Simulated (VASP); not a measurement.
Here is a VASP 6.6.1 calculation.

INCAR

```
PREC = Accurate
ENCUT = 410
EDIFF = 1E-6
ISMEAR = 0
SIGMA = 0.1
LREAL = F
LASPH = T
NELM = 120
ALGO = Normal
ISIF = 2
LWAVE = F
LCHARG = F
LDIPOL = T
IDIPOL = 3
DIPOL = 0.5 0.5 0.253
GGA = PE
IVDW = 12
NBANDS = 48
GGA_COMPAT = F
NELMDL = -8
```

Contents of KPOINTS:

```
Automatic mesh
0
Gamma
  6 6 1
```

POSCAR

```
Si2Ge2H
1.0
    7.8413017966     -0.0000000001      0.0000000000
   -3.9206508982      6.7907665546      0.0000000000
    0.0000000000      0.0000000000     18.5880098198
Si Ge H
4 4 2
Direct
    0.1666666667      0.3333333333      0.2468263071
    0.1666666667      0.8333333333      0.2468263071
    0.6666666667      0.3333333333      0.2468263071
    0.6666666667      0.8333333333      0.2468263071
    0.3333333333      0.1666666667      0.2151924837
    0.3333333333      0.6666666667      0.2151924837
    0.8333333333      0.1666666667      0.2151924837
    0.8333333333      0.6666666667      0.2151924837
    0.6819296288      0.8180703712      0.3398970563
    0.8180703712      0.6819296288      0.3398970563
```

Potentials or basis: VASP PAW PBE potentials, release 64 (Si, Ge_d, H).

Launch:

```bash
$ cat potpaw_PBE.64/Si/POTCAR potpaw_PBE.64/Ge_d/POTCAR potpaw_PBE.64/H/POTCAR > POTCAR
$ mpirun -np 1 vasp_std > vasp.out
```

Problem. Predict the largest force.

Solution. 2.639 eV/Å.

Problem. Predict the band gap on the k mesh.

Solution. Zero (bands 37 and 38 overlap by 0.04 eV).

Problem. Predict the dispersion energy per atom.

Solution. -0.147 eV.

Forces in eV/Å, atoms in the order of the input:
```
Si  -0.079  0.045  0.012
Si   0.404  0.074  0.024
Si   0.138 -0.386  0.024
Si  -0.241  0.139  2.624
Ge   0.005 -0.003 -0.149
Ge  -0.505 -0.216 -0.244
Ge  -0.065  0.545 -0.244
Ge   0.509 -0.294  1.119
H   -0.308  0.178 -1.622
H    0.143 -0.082 -1.542
```

Run time: the PBE+D3(BJ) single point behind this (10 atoms in its input) needed 27 min on one MPI rank of virtual AMD Turin. The host was shared, so the time is rough.
